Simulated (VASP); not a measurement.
# MgO (Fm-3m) in VASP: further runs, part 2 of 2

VASP 6.6.1.

## 3. Elastic constants, LDA

This run uses another cell than the first one, of 8.24 Å³/atom, 1.064 times its volume.

The input, INCAR:

```
PREC = Accurate
ENCUT = 600
EDIFF = 1E-8
ISMEAR = 0
SIGMA = 0.01
LREAL = F
LASPH = T
NELM = 60
ALGO = Normal
ISIF = 3
LWAVE = F
LCHARG = F
GGA = CA
IBRION = 6
NFREE = 2
POTIM = 0.015
NSW = 1
```

The input, KPOINTS:

```
regular mesh
0
Gamma
  10 10 10
```

The input, POSCAR:

```
MgO
1.0
    0.0000000000      2.0200642556      2.0200642556
    2.0200642556      0.0000000000      2.0200642556
    2.0200642556      2.0200642556      0.0000000000
Mg O
1 1
Direct
    0.0000000000      0.0000000000      0.0000000000
    0.5000000000      0.5000000000      0.5000000000
```

Potentials or basis: VASP PAW LDA potentials, release 64 (Mg, O).

Started as:

```console
$ cat potpaw_LDA.64/Mg/POTCAR potpaw_LDA.64/O/POTCAR > POTCAR
$ mpirun -np 1 vasp_std > vasp.out
```

OUTCAR:

```text
PREC = Accurate
   ENCUT = 600
   EDIFF = 1E-8
   ISMEAR = 0
   LREAL = F
   LASPH = T
   NELM = 60
   ISIF = 3
   GGA = CA
   IBRION = 6
   NFREE = 2
   POTIM = 0.015
   NSW = 1

 ion  position               nearest neighbor table
   1  0.000  0.000  0.000-   2 2.02   2 2.02   2 2.02   2 2.02   2 2.02   2 2.02
   2  0.500  0.500  0.500-   1 2.02   1 2.02   1 2.02   1 2.02   1 2.02   1 2.02

  LATTYP: Found a face centered cubic cell.
 ALAT       =     4.0401285112

  Lattice vectors:

 A1 = (   0.0000000000,   2.0200642556,   2.0200642556)
 A2 = (   2.0200642556,   0.0000000000,   2.0200642556)
 A3 = (   2.0200642556,   2.0200642556,   0.0000000000)

Analysis of symmetry for initial positions (statically):
=====================================================================
 Subroutine PRICEL returns:
 Original cell was already a primitive cell.

 Routine SETGRP: Setting up the symmetry group for a
 face centered cubic supercell.

 Subroutine GETGRP returns: Found 48 space group operations
 (whereof 48 operations were pure point group operations)
 out of a pool of 48 trial point group operations.

The static configuration has the point symmetry O_h .

Analysis of symmetry for dynamics (positions and initial velocities):
=====================================================================
 Subroutine PRICEL returns:
 Original cell was already a primitive cell.

 Routine SETGRP: Setting up the symmetry group for a
 face centered cubic supercell.

 Subroutine GETGRP returns: Found 48 space group operations
 (whereof 48 operations were pure point group operations)
 out of a pool of 48 trial point group operations.

The dynamic configuration has the point symmetry O_h .

 Subroutine INISYM returns: Found 48 space group operations
 (whereof 48 operations are pure point group operations),
 and found     1 'primitive' translations

----------------------------------------------------------------------------------------

                                     Primitive cell

  volume of cell :      16.4864

  direct lattice vectors                    reciprocal lattice vectors
     0.000000000  2.020064256  2.020064256    -0.247516879  0.247516879  0.247516879
     2.020064256  0.000000000  2.020064256     0.247516879 -0.247516879  0.247516879
     2.020064256  2.020064256  0.000000000     0.247516879  0.247516879 -0.247516879

  length of vectors
     2.856802267  2.856802267  2.856802267     0.428711810  0.428711810  0.428711810

  position of ions in fractional coordinates (direct lattice)
     0.000000000  0.000000000  0.000000000
     0.500000000  0.500000000  0.500000000

  ion indices of the primitive-cell ions
   primitive index   ion index
[... 303 lines left out ...]
--------------------------------------- Ionic step       17  -------------------------------------------

 number of electron       7.9999999 magnetization

 Free energy of the ion-electron system (eV)
  ---------------------------------------------------
  ext. energy  EPLUGINS =         0.00000000
  ---------------------------------------------------
  free energy    TOTEN  =       -13.38324275 eV

  energy without entropy =      -13.38324275  energy(sigma->0) =      -13.38324275

 E-fermi :   3.9733     XC(G=0): -12.2083

 val. band max:        3.8954084417   @ k =   0.0000   0.0000   0.0000
 cond. band min:       9.8730533963   @ k =   0.0000   0.0000   0.0000
 fundamental gap:      5.9776449546
 Fermi energy:         3.9733309200

 k-point     1 :       0.0000    0.0000    0.0000
  band No.  band energies     occupation
      1     -13.8115      2.00000
      2       3.8951      2.00000
      3       3.8954      2.00000
      4       3.8954      2.00000
      5       9.8731      0.00000
      6      20.0972      0.00000
      7      20.0979      0.00000
      8      20.0979      0.00000
[... 243 lines left out ...]
 k-point    24 :       0.4000    0.3000    0.0000
  band No.  band energies     occupation
      1     -12.1980      2.00000
      2      -0.1635      2.00000
      3       2.3714      2.00000
      4       2.6307      2.00000
      5      13.9434      0.00000
      6      14.8533      0.00000
      7      18.5912      0.00000
      8      23.4366      0.00000

 [... further k-points ...]

------------------------ aborting loop because EDIFF is reached ----------------------------------------

  FORCE on cell =-STRESS in cart. coord.  units (eV):
  Direction    XX          YY          ZZ          XY          YZ          ZX
  --------------------------------------------------------------------------------------
  -------------------------------------------------------------------------------------
  Total        1.6572043      1.6435478      1.6435478     -0.0000000     -0.0000000      0.0000000
  in kB      161.0501366    159.7229686    159.7229686     -0.0000000     -0.0000000      0.0000000
  external PRESSURE =     160.1653579 kB  Pullay stress =       0.0000000 kB
[... 17 lines left out ...]
  FREE ENERGIE OF THE ION-ELECTRON SYSTEM (eV)
  ---------------------------------------------------
  free  energy   TOTEN  =       -13.3832427533 eV

  energy  without entropy=      -13.3832427533  energy(sigma->0) =      -13.38324275

 INTERNAL STRAIN TENSORS FROM STRAINED CELLS
 ============================================

 INTERNAL STRAIN TENSOR FOR ION    1 for displacements in x,y,z  (eV/Angst):
          X           Y           Z          XY          YZ          ZX
  --------------------------------------------------------------------------------
  x     0.00000     0.00000    -0.00000     0.00000     0.00000     0.00000
  y     0.00000    -0.00000     0.00000    -0.00000    -0.00000     0.00000
  z     0.00000    -0.00000     0.00000    -0.00000     0.00000     0.00000

 INTERNAL STRAIN TENSORS FROM DISPLACED ATOMS
 ============================================

 INTERNAL STRAIN TENSOR FOR ION    1 for displacements in x,y,z  (eV/Angst):
          X           Y           Z          XY          YZ          ZX
  --------------------------------------------------------------------------------
  x     0.00000     0.00000     0.00000     0.00000     0.00000     0.00000
  y     0.00000     0.00000     0.00000     0.00000     0.00000     0.00000
  z     0.00000     0.00000     0.00000     0.00000     0.00000     0.00000

 INTERNAL STRAIN TENSOR FOR ION    2 for displacements in x,y,z  (eV/Angst):
          X           Y           Z          XY          YZ          ZX
  --------------------------------------------------------------------------------
  x     0.00000     0.00000     0.00000     0.00000     0.00000     0.00000
  y     0.00000     0.00000     0.00000     0.00000     0.00000     0.00000
  z     0.00000     0.00000     0.00000     0.00000     0.00000     0.00000

 Eigenvectors and eigenvalues of the dynamical matrix
 ----------------------------------------------------

   1 f  =   15.017965 THz    94.360656 2PiTHz  500.945388 cm-1    62.109284 meV
             X         Y         Z           dx          dy          dz
      0.000000  0.000000  0.000000     0.000000    0.000000   -0.630261
      2.020064  2.020064  2.020064     0.000000    0.000000    0.776383
[... 21 lines left out ...]
   6 f/i=    0.003922 THz     0.024646 2PiTHz    0.130840 cm-1     0.016222 meV
             X         Y         Z           dx          dy          dz
      0.000000  0.000000  0.000000    -0.646085    0.414250    0.117227
      2.020064  2.020064  2.020064    -0.524486    0.336284    0.095164

--------------------------------------------------------------------------------------------------------

 ELASTIC MODULI CONTR FROM IONIC RELAXATION (kBar)
 Direction    XX          YY          ZZ          XY          YZ          ZX
 --------------------------------------------------------------------------------
 XX           0.0000      0.0000      0.0000      0.0000      0.0000      0.0000
 YY           0.0000      0.0000      0.0000      0.0000      0.0000      0.0000
 ZZ           0.0000      0.0000      0.0000      0.0000      0.0000      0.0000
 XY           0.0000      0.0000      0.0000      0.0000      0.0000      0.0000
 YZ           0.0000      0.0000      0.0000      0.0000      0.0000      0.0000
 ZX           0.0000      0.0000      0.0000      0.0000      0.0000      0.0000
 --------------------------------------------------------------------------------

 TOTAL ELASTIC MODULI (kBar)
 Direction    XX          YY          ZZ          XY          YZ          ZX
 --------------------------------------------------------------------------------
 XX        4712.2580   1041.2869   1041.2869      0.0000     -0.0000     -0.0000
 YY        1041.2869   4712.2580   1041.2869      0.0000      0.0000      0.0000
 ZZ        1041.2869   1041.2869   4712.2580     -0.0000      0.0000     -0.0000
 XY           0.0000      0.0000     -0.0000   1689.9580      0.0000      0.0000
 YZ          -0.0000      0.0000      0.0000      0.0000   1689.9580      0.0000
 ZX          -0.0000      0.0000     -0.0000      0.0000      0.0000   1689.9580
 --------------------------------------------------------------------------------
```

OSZICAR:

```text
N       E                     dE             d eps       ncg     rms          rms(c)
DAV:   1     0.171011772539E+02    0.17101E+02   -0.52383E+03   864   0.101E+03
DAV:   2    -0.145904962054E+02   -0.31692E+02   -0.30212E+02   920   0.156E+02
[... 165 lines left out ...]
DAV:   3    -0.133832443952E+02    0.76212E-03   -0.19425E-03  2112   0.483E-01    0.291E-02
DAV:   4    -0.133832464296E+02   -0.20344E-05   -0.18236E-04  1984   0.140E-01    0.200E-02
DAV:   5    -0.133832435632E+02    0.28664E-05   -0.62407E-06  1904   0.287E-02    0.104E-02
DAV:   6    -0.133832427509E+02    0.81227E-06   -0.25174E-06  1992   0.177E-02    0.890E-04
DAV:   7    -0.133832427575E+02   -0.65633E-08   -0.13125E-07  1752   0.417E-03    0.801E-04
DAV:   8    -0.133832427533E+02    0.41855E-08   -0.44472E-09  1008   0.734E-04
  17 F= -.13383243E+02 E0= -.13383243E+02  d E =-.639261E-31
```

stdout:

```text
POSCAR found type information on POSCAR MgO
 POSCAR found :  2 types and       2 ions
 scaLAPACK will be used
 LDA part: xc-table for (Slater(with rela. corr.)+CA(PZ))
 , standard interpolation
 POSCAR, INCAR and KPOINTS ok, starting setup
 FFT: planning ... GRIDC
 FFT: planning ... GRID_SOFT
 FFT: planning ... GRID
 WAVECAR not read
 entering main loop
 Found     2 degrees of freedom:
 Adding 6 more for cell shape distortion
 Finite differences POTIM= 0.01500 DOF=   8
 bond charge predicted
 Finite differences progress:
 bond charge predicted
 Finite differences progress:
 bond charge predicted
 Finite differences progress:
 bond charge predicted
 Finite differences progress:
 bond charge predicted
 Finite differences progress:
 bond charge predicted
 Finite differences progress:
 bond charge predicted
 Finite differences progress:
 bond charge predicted
 Finite differences progress:
 bond charge predicted
 Finite differences progress:
 bond charge predicted
 Finite differences progress:
 bond charge predicted
 Finite differences progress:
 bond charge predicted
 Finite differences progress:
 bond charge predicted
 Finite differences progress:
 bond charge predicted
 Finite differences progress:
 bond charge predicted
 Finite differences progress:
 bond charge predicted
 Finite differences progress:
```

Run time: 2.3 min. Hardware: 1 thread of Intel Xeon 6975P-C, shared host; peak memory 0.22 GiB.

Results:

```yaml
Elastic_constants_C11_C12_C44: 487, 120, 169 GPa
Voigt_bulk_modulus: 242 GPa
Highest_phonon_frequency_at_Γ_LO-TO_splitting_left_out: 501 cm⁻¹
```

Phonon frequencies in cm⁻¹ (negative: imaginary):
| q point | frequencies |
| --- | --- |
| (0.000, 0.000, 0.000) | 0 0 0 501 501 501 |

Elastic tensor in Voigt notation (GPa, in the Cartesian axes of the cell as first typed):
```
487 120 120   0   0   0
120 487 120   0   0   0
120 120 487   0   0   0
  0   0   0 169   0   0
  0   0   0   0 169   0
  0   0   0   0   0 169
```

Clamped-ion elastic tensor (GPa):
```
487 120 120   0   0   0
120 487 120   0   0   0
120 120 487   0   0   0
  0   0   0 169   0   0
  0   0   0   0 169   0
  0   0   0   0   0 169
```

Pressure term: the cell is under a pressure of 16.0 GPa, the mean of the first three numbers on OUTCAR's first "in kB" line. That line isn't among those quoted here. By the convention of its IBRION = 6 tables, VASP leaves the pressure out of the nine constants of the upper-left block (C11, C12, …, C33). The slopes of stress against strain, which give the moduli and decide stability, include it. So 16.0 GPa was added to those nine, and the others, such as C44, are unchanged. That makes C11 487 GPa in place of 471, and the Voigt bulk modulus 242 GPa in place of 226. The table in the OUTCAR excerpt is as VASP printed it.

Caveat: the cell is under stress, which shifts elastic constants.

## 4. Elastic constants, LDA

This run uses another cell than the first one, of 8.66 Å³/atom, 1.118 times its volume.

The input, INCAR:

```
SYSTEM = MgO
PREC = Accurate
ENCUT = 600
EDIFF = 1E-8
ISMEAR = 0
SIGMA = 0.01
LREAL = .False.
LASPH = .True.
NELM = 80
ALGO = Normal
ISIF = 3
LWAVE = .False.
LCHARG = .False.
NBANDS = 11
IBRION = 6
NFREE = 2
POTIM = 0.015
NSW = 1
```

The input, KPOINTS:

```
regular mesh
0
Gamma
  10 10 10
  0 0 0
```

The input, POSCAR:

```
MgO
1.0
    0.0000000000      2.0537103279      2.0537103279
    2.0537103279      0.0000000000      2.0537103279
    2.0537103279      2.0537103279      0.0000000000
Mg O
1 1
Direct
    0.0000000000      0.0000000000      0.0000000000
    0.5000000000      0.5000000000      0.5000000000
```

Potentials or basis: VASP PAW LDA potentials, release 64 (Mg, O).

Started as:

```console
$ cat potpaw_LDA.64/Mg/POTCAR potpaw_LDA.64/O/POTCAR > POTCAR
$ mpirun -np 1 vasp_std > vasp.out
```

OUTCAR:

```text
SYSTEM = MgO
   PREC = Accurate
   ENCUT = 600
   EDIFF = 1E-8
   ISMEAR = 0
   LREAL = .False.
   LASPH = .True.
   NELM = 80
   ISIF = 3
   IBRION = 6
   NFREE = 2
   POTIM = 0.015
   NSW = 1

 ion  position               nearest neighbor table
   1  0.000  0.000  0.000-   2 2.05   2 2.05   2 2.05   2 2.05   2 2.05   2 2.05
   2  0.500  0.500  0.500-   1 2.05   1 2.05   1 2.05   1 2.05   1 2.05   1 2.05

  LATTYP: Found a face centered cubic cell.
 ALAT       =     4.1074206558

  Lattice vectors:

 A1 = (   0.0000000000,   2.0537103279,   2.0537103279)
 A2 = (   2.0537103279,   0.0000000000,   2.0537103279)
 A3 = (   2.0537103279,   2.0537103279,   0.0000000000)

Analysis of symmetry for initial positions (statically):
=====================================================================
[... 758 lines left out ...]
  x     0.00000     0.00000     0.00000     0.00000     0.00000     0.00000
  y     0.00000     0.00000     0.00000     0.00000     0.00000     0.00000
  z     0.00000     0.00000     0.00000     0.00000     0.00000     0.00000

 INTERNAL STRAIN TENSOR FOR ION    2 for displacements in x,y,z  (eV/Angst):
          X           Y           Z          XY          YZ          ZX
  --------------------------------------------------------------------------------
  x     0.00000     0.00000     0.00000     0.00000     0.00000     0.00000
  y     0.00000     0.00000     0.00000     0.00000     0.00000     0.00000
  z     0.00000     0.00000     0.00000     0.00000     0.00000     0.00000

 Eigenvectors and eigenvalues of the dynamical matrix
 ----------------------------------------------------

   1 f  =   13.532880 THz    85.029592 2PiTHz  451.408284 cm-1    55.967469 meV
             X         Y         Z           dx          dy          dz
      0.000000  0.000000  0.000000    -0.630258   -0.000000    0.000000
      2.053710  2.053710  2.053710     0.776386    0.000000    0.000000
[... 21 lines left out ...]
   6 f/i=    0.003482 THz     0.021875 2PiTHz    0.116132 cm-1     0.014398 meV
             X         Y         Z           dx          dy          dz
      0.000000  0.000000  0.000000     0.515049    0.580220   -0.029064
      2.053710  2.053710  2.053710     0.418109    0.471013   -0.023594

--------------------------------------------------------------------------------------------------------

 ELASTIC MODULI CONTR FROM IONIC RELAXATION (kBar)
 Direction    XX          YY          ZZ          XY          YZ          ZX
 --------------------------------------------------------------------------------
 XX           0.0000      0.0000      0.0000      0.0000      0.0000      0.0000
 YY           0.0000      0.0000      0.0000      0.0000      0.0000      0.0000
 ZZ           0.0000      0.0000      0.0000      0.0000      0.0000      0.0000
 XY           0.0000      0.0000      0.0000      0.0000      0.0000      0.0000
 YZ           0.0000      0.0000      0.0000      0.0000      0.0000      0.0000
 ZX           0.0000      0.0000      0.0000      0.0000      0.0000      0.0000
 --------------------------------------------------------------------------------

 TOTAL ELASTIC MODULI (kBar)
 Direction    XX          YY          ZZ          XY          YZ          ZX
 --------------------------------------------------------------------------------
 XX        3846.4141    991.1713    991.1713      0.0000     -0.0000     -0.0000
 YY         991.1713   3846.4141    991.1713      0.0000      0.0000      0.0000
 ZZ         991.1713    991.1713   3846.4141      0.0000      0.0000     -0.0000
 XY           0.0000      0.0000      0.0000   1607.9956     -0.0000      0.0000
 YZ          -0.0000      0.0000      0.0000     -0.0000   1607.9956      0.0000
 ZX          -0.0000      0.0000     -0.0000      0.0000      0.0000   1607.9956
 --------------------------------------------------------------------------------
```

OSZICAR:

```text
N       E                     dE             d eps       ncg     rms          rms(c)
DAV:   1     0.143418978765E+02    0.14342E+02   -0.51442E+03  1186   0.740E+02
DAV:   2    -0.144687901779E+02   -0.28811E+02   -0.28387E+02  1231   0.146E+02
[... 169 lines left out ...]
DAV:   3    -0.134396415729E+02    0.67678E-03   -0.16549E-03  2556   0.341E-01    0.273E-02
DAV:   4    -0.134396485080E+02   -0.69351E-05   -0.14852E-04  2490   0.964E-02    0.199E-02
DAV:   5    -0.134396453532E+02    0.31548E-05   -0.37681E-06  2517   0.171E-02    0.919E-03
DAV:   6    -0.134396447054E+02    0.64781E-06   -0.22774E-06  2544   0.126E-02    0.120E-03
DAV:   7    -0.134396447106E+02   -0.52611E-08   -0.11563E-07  2418   0.288E-03    0.810E-04
DAV:   8    -0.134396447062E+02    0.43928E-08   -0.59249E-09  1293   0.632E-04
  17 F= -.13439645E+02 E0= -.13439645E+02  d E =-.384437E-34
```

Run time: 2.7 min. Hardware: 1 thread of Intel Xeon 6975P-C, shared host; peak memory 0.25 GiB.

Results:

```yaml
Elastic_constants_C11_C12_C44: 390, 104, 161 GPa
Voigt_bulk_modulus: 199 GPa
Highest_phonon_frequency_at_Γ_LO-TO_splitting_left_out: 451 cm⁻¹
```

Phonon frequencies in cm⁻¹ (negative: imaginary):
```
              q point        frequencies
(0.000, 0.000, 0.000)  0 0 0 451 451 451
```

Elastic tensor in Voigt notation (GPa, in the Cartesian axes of the cell as first typed):
```
390 104 104   0   0   0
104 390 104   0   0   0
104 104 390   0   0   0
  0   0   0 161   0   0
  0   0   0   0 161   0
  0   0   0   0   0 161
```

Clamped-ion elastic tensor (GPa):
```
390 104 104   0   0   0
104 390 104   0   0   0
104 104 390   0   0   0
  0   0   0 161   0   0
  0   0   0   0 161   0
  0   0   0   0   0 161
```

Pressure term: here the cell is under a pressure of 5.0 GPa, so 5.0 GPa was added to the nine constants of the upper-left block (C11, C12, …, C33). That makes C11 390 GPa in place of 385, and the Voigt bulk modulus 199 GPa in place of 194. The table in the OUTCAR excerpt is as VASP printed it.

Caveat: the cell is under stress, which shifts elastic constants.
